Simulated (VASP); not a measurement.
# La (Im-3m) in VASP: single point with LDA

Aim: the single point of La with LDA.

Program: VASP 6.6.1. These are calculated values, not measurements. Logs are shortened: lines on timing, memory, paths and dates and some standing lists are left out, and cuts for length are marked.

**1. The cell of the first run**

Symmetry: Im-3m, No. 229, cubic system. Conventional cell: a = 4.248 Å, b = 4.248 Å, c = 4.248 Å, α = 90.00°, β = 90.00°, γ = 90.00°. La (site symmetry m-3m) has 14 La at 3.68 to 4.25 Å within 4.8 Å.

This isn't the form of La at room conditions, which is double hcp.

**2. Single point, LDA**

INCAR

```
SYSTEM = La
ALGO = Normal
EDIFF = 1E-6
ENCUT = 500
GGA = CA
GGA_COMPAT = .FALSE.
ISIF = 2
ISMEAR = 1
LASPH = .TRUE.
LCHARG = .FALSE.
LMAXMIX = 6
LREAL = .FALSE.
LWAVE = .FALSE.
NBANDS = 12
NELM = 200
PREC = Accurate
SIGMA = 0.1
```

KPOINTS

```
k-points
0
G
  11 11 11
  0 0 0
```

POSCAR

```
La
1.0
   -2.1238310700      2.1238310700      2.1238310700
    2.1238310700     -2.1238310700      2.1238310700
    2.1238310700      2.1238310700     -2.1238310700
La
1
Direct
    0.0000000000      0.0000000000      0.0000000000
```

Potentials or basis: VASP PAW LDA potentials, release 64 (La).

Launch:

```
$ cat potpaw_LDA.64/La/POTCAR > POTCAR
$ mpirun -np 1 vasp_std > vasp.out
```

OUTCAR:

```text
SYSTEM = La
   EDIFF = 1E-6
   ENCUT = 500
   GGA = CA
   ISIF = 2
   ISMEAR = 1
   LASPH = .TRUE.
   LREAL = .FALSE.
   NELM = 200
   PREC = Accurate

 ion  position               nearest neighbor table
   1  0.000  0.000  0.000-

  LATTYP: Found a body centered cubic cell.
 ALAT       =     4.2476621400

  Lattice vectors:

 A1 = (  -2.1238310700,   2.1238310700,   2.1238310700)
 A2 = (   2.1238310700,  -2.1238310700,   2.1238310700)
 A3 = (   2.1238310700,   2.1238310700,  -2.1238310700)

Analysis of symmetry for initial positions (statically):
=====================================================================
 Subroutine PRICEL returns:
 Original cell was already a primitive cell.

 Routine SETGRP: Setting up the symmetry group for a
 body centered cubic supercell.

 Subroutine GETGRP returns: Found 48 space group operations
 (whereof 48 operations were pure point group operations)
 out of a pool of 48 trial point group operations.

The static configuration has the point symmetry O_h .

Analysis of symmetry for dynamics (positions and initial velocities):
=====================================================================
 Subroutine PRICEL returns:
 Original cell was already a primitive cell.

 Routine SETGRP: Setting up the symmetry group for a
 body centered cubic supercell.

 Subroutine GETGRP returns: Found 48 space group operations
 (whereof 48 operations were pure point group operations)
 out of a pool of 48 trial point group operations.

The dynamic configuration has the point symmetry O_h .

 Subroutine INISYM returns: Found 48 space group operations
 (whereof 48 operations are pure point group operations),
 and found     1 'primitive' translations

----------------------------------------------------------------------------------------

                                     Primitive cell

  volume of cell :      38.3195

  direct lattice vectors                    reciprocal lattice vectors
    -2.123831070  2.123831070  2.123831070     0.000000000  0.235423621  0.235423621
     2.123831070 -2.123831070  2.123831070     0.235423621  0.000000000  0.235423621
     2.123831070  2.123831070 -2.123831070     0.235423621  0.235423621  0.000000000

  length of vectors
     3.678583320  3.678583320  3.678583320     0.332939277  0.332939277  0.332939277

  position of ions in fractional coordinates (direct lattice)
     0.000000000  0.000000000  0.000000000

  ion indices of the primitive-cell ions
   primitive index   ion index
                 1           1

----------------------------------------------------------------------------------------

 KPOINTS: k-points

Automatic generation of k-mesh.
 Grid dimensions read from file:
 generate k-points for:   11   11   11

 Generating k-lattice:

  Cartesian coordinates                     Fractional coordinates (reciprocal lattice)
     0.000000000  0.021402147  0.021402147     0.090909091  0.000000000  0.000000000
     0.021402147  0.000000000  0.021402147     0.000000000  0.090909091  0.000000000
     0.021402147  0.021402147  0.000000000     0.000000000  0.000000000  0.090909091

  Length of vectors
     0.030267207  0.030267207  0.030267207

  Shift w.r.t. Gamma in fractional coordinates (k-lattice)
     0.000000000  0.000000000  0.000000000

 Subroutine IBZKPT returns following result:
 ===========================================

 Found     56 irreducible k-points:

 Following reciprocal coordinates:
            Coordinates               Weight
  0.000000  0.000000  0.000000      1.000000
  0.090909  0.000000  0.000000     12.000000
  0.181818  0.000000  0.000000     12.000000
  0.272727  0.000000  0.000000     12.000000
  0.363636  0.000000  0.000000     12.000000
  0.454545  0.000000  0.000000     12.000000
[... 16 lines left out ...]
  0.272727  0.181818  0.090909     48.000000
  0.363636  0.181818  0.090909     24.000000
 [... further k-points ...]
   k-points           NKPTS =     56   k-points in BZ     NKDIM =     56   number of bands    NBANDS=     12
   number of dos      NEDOS =    301   number of ions     NIONS =      1
   total plane-waves  NPLWV =  21952
   dimension x,y,z NGX =    28 NGY =   28 NGZ =   28
   dimension x,y,z NGXF=    56 NGYF=   56 NGZF=   56
   ions per type =               1
   NGX,Y,Z   is equivalent  to a cutoff of  12.65, 12.65, 12.65 a.u.
   NGXF,Y,Z  is equivalent  to a cutoff of  25.31, 25.31, 25.31 a.u.
 SYSTEM =  La
   PREC   = accura    normal or accurate (medium, high low for compatibility)
   ISTART =      0    job   : 0-new  1-cont  2-samecut
   ICHARG =      2    charge: 1-file 2-atom 10-const
   ISPIN  =      1    spin polarized calculation?
   LNONCOLLINEAR =      F non collinear calculations
   LSORBIT =      F    spin-orbit coupling
   LASPH  =      T    aspherical Exc in radial PAW
   ENCUT  =  500.0 eV  36.75 Ry    6.06 a.u.   6.71  6.71  6.71*2*pi/ulx,y,z
   NELM   =    200;   NELMIN=  2; NELMDL= -5     # of ELM steps
   EDIFF  = 0.1E-05   stopping-criterion for ELM
   LREAL  =      F    real-space projection
   EDIFFG = 0.1E-04   stopping-criterion for IOM
   NSW    =      0    number of steps for IOM
   IBRION =     -1    ionic relax: 0-MD 1-quasi-New 2-CG
   NFREE  =      0    steps in history (QN), initial steepest desc. (CG)
   ISIF   =      2    stress and relaxation
   ISYM   =      2    0-nonsym 1-usesym 2-fastsym
   POTIM  = 0.5000    time-step for ionic-motion
   TEBEG  =    0.0;   TEEND  =   0.0 temperature during run
   PSTRESS=    0.0 pullay stress
   NELECT =      11.0000    total number of electrons
   NUPDOWN=      -1.0000    fix difference up-down
   EMIN   =  10.00;   EMAX   =-10.00  energy-range for DOS
   EFERMI =   0.00;   METHOD = LEGACY
   ISMEAR =     1;   SIGMA  =   0.10  broadening in eV -4-tet -1-fermi 0-gaus
   EFERMI_NEDOS =   21; number of points for ismear=-14 and -15
   IALGO  =     38    algorithm
   IMIX   =      4    mixing-type and parameters
     AMIX     =   0.40;   BMIX     =  1.00
     AMIX_MAG =   1.60;   BMIX_MAG =  1.00
  volume/ion in A,a.u.               =      38.32       258.59
  Fermi-wavevector in a.u.,A,eV,Ry     =   1.079939  2.040788 15.868033  1.166268
  Thomas-Fermi vector in A             =   2.215917
   LORBIT       =      0    0 simple, 1 ext, 2 COOP (PROOUT), +10 PAW based schemes
   GGA     = CA    functional components
   LHFCALC =     F    Hartree Fock is set to
   AEXX    =    0.0000 exact exchange contribution
   IVDW    =     0    specifies the selected vdW correction
   LEPSILON=     F    determine dielectric tensor
   LRPA    =     F    only Hartree local field effects (RPA)
 non-spin polarized calculation
 Methfessel and Paxton  Order N= 1 SIGMA  =   0.10
  energy-cutoff  :      500.00
  volume of cell :       38.32
 maximum number of plane-waves:       985
   NGX = 13   NGY = 13   NGZ = 13

 number of electron      10.9999999 magnetization

 Free energy of the ion-electron system (eV)
  ---------------------------------------------------
  ext. energy  EPLUGINS =         0.00000000
  ---------------------------------------------------
  free energy    TOTEN  =        -5.35560014 eV

  energy without entropy =       -5.35117654  energy(sigma->0) =       -5.35412561

 E-fermi :   7.3498     XC(G=0):  -9.6398

 val. band max:        7.3450119346   @ k =   0.3636   0.0000   0.0000
 cond. band min:       7.3519131570   @ k =   0.2727   0.2727   0.1818
 fundamental gap:      0.0069012225
 Fermi energy:         7.3497900237

 k-point     1 :       0.0000    0.0000    0.0000
  band No.  band energies     occupation
      1     -25.4656      2.00000
      2      -8.4963      2.00000
      3      -8.4963      2.00000
      4      -8.4963      2.00000
      5       4.1422      2.00000
      6       8.6371     -0.00000
      7       8.6371     -0.00000
      8       8.6371     -0.00000
      9       8.7840     -0.00000
     10       8.7840     -0.00000
     11       8.7840     -0.00000
     12       9.2934     -0.00000

 k-point     2 :       0.0909    0.0000    0.0000
  band No.  band energies     occupation
      1     -25.4511      2.00000
      2      -8.6110      2.00000
      3      -8.5300      2.00000
      4      -8.4976      2.00000
      5       4.3926      2.00000
      6       8.3587     -0.00000
      7       8.3766     -0.00000
      8       8.6321     -0.00000
      9       8.8199     -0.00000
     10       8.9418     -0.00000
     11       8.9481     -0.00000
     12       9.2716     -0.00000

 k-point     3 :       0.1818    0.0000    0.0000
  band No.  band energies     occupation
      1     -25.4119      2.00000
      2      -8.9051      2.00000
      3      -8.6188      2.00000
      4      -8.5011      2.00000
      5       5.0229      2.00000
      6       7.9961     -0.00000
      7       7.9991     -0.00000
      8       8.6234     -0.00000
      9       8.8677     -0.00000
     10       9.0128     -0.00000
     11       9.0668     -0.00000
     12       9.2341     -0.00000
[... 286 lines left out ...]
 k-point    23 :       0.2727    0.1818    0.0909
  band No.  band energies     occupation
      1     -25.2789      2.00000
      2      -9.5557      2.00000
      3      -9.0058      2.00000
      4      -8.7116      2.00000
      5       6.6716      2.00000
      6       7.3088      1.63310
      7       8.1635     -0.00000
      8       8.8907     -0.00000
      9       8.9641     -0.00000
     10       9.0841     -0.00000
     11       9.1166     -0.00000
     12       9.2310     -0.00000

 k-point    24 :       0.3636    0.1818    0.0909
  band No.  band energies     occupation
      1     -25.2682      2.00000
      2      -9.5624      2.00000
      3      -9.0890      2.00000
      4      -8.7215      2.00000
      5       6.6212      2.00000
      6       7.2973      1.76745
      7       8.5738     -0.00000
      8       8.8792     -0.00000
      9       8.9276     -0.00000
     10       9.1066     -0.00000
     11       9.1808     -0.00000
     12       9.2054     -0.00000

 [... further k-points ...]
[... 5 lines left out ...]
  --------------------------------------------------------------------------------------
  -------------------------------------------------------------------------------------
  Total       -0.8709875     -0.8709875     -0.8709875     -0.0000000     -0.0000000      0.0000000
  in kB      -36.4168682    -36.4168682    -36.4168682     -0.0000000     -0.0000000      0.0000000
  external PRESSURE =     -36.4168682 kB  Pullay stress =       0.0000000 kB

 VOLUME and BASIS-vectors are now :
 -----------------------------------------------------------------------------
  energy-cutoff  :      500.00
  volume of cell :       38.32
      direct lattice vectors                 reciprocal lattice vectors
    -2.123831070  2.123831070  2.123831070     0.000000000  0.235423621  0.235423621
     2.123831070 -2.123831070  2.123831070     0.235423621  0.000000000  0.235423621
     2.123831070  2.123831070 -2.123831070     0.235423621  0.235423621  0.000000000

 POSITION                                       TOTAL-FORCE (eV/Angst)
 -----------------------------------------------------------------------------------
      0.00000      0.00000      0.00000         0.000000      0.000000      0.000000
 -----------------------------------------------------------------------------------
    total drift:                                0.000000      0.000000      0.000000

  FREE ENERGIE OF THE ION-ELECTRON SYSTEM (eV)
  ---------------------------------------------------
  free  energy   TOTEN  =        -5.3556001407 eV

  energy  without entropy=       -5.3511765424  energy(sigma->0) =       -5.35412561
```

It took 20 s on 1 thread of Intel Xeon 8481C, shared host; peak memory 0.16 GiB.

Results:

```yaml
Free_energy: -5.3556 eV
Pressure: -3.6 GPa
Band_gap_on_the_k_mesh: zero (an odd number of electrons rules out a gap without spin polarisation)
```

Levels at points of the mesh, in eV from the Fermi level:
```tsv
k point	band 3	band 4	band 5	band 6	band 7	band 8
(0.00, 0.00, 0.00)	-15.85	-15.85	-3.21	1.29	1.29	1.29
```

Caveat: the cell stands under tension; spin-orbit coupling is left out, which moves the levels of the heavy elements.
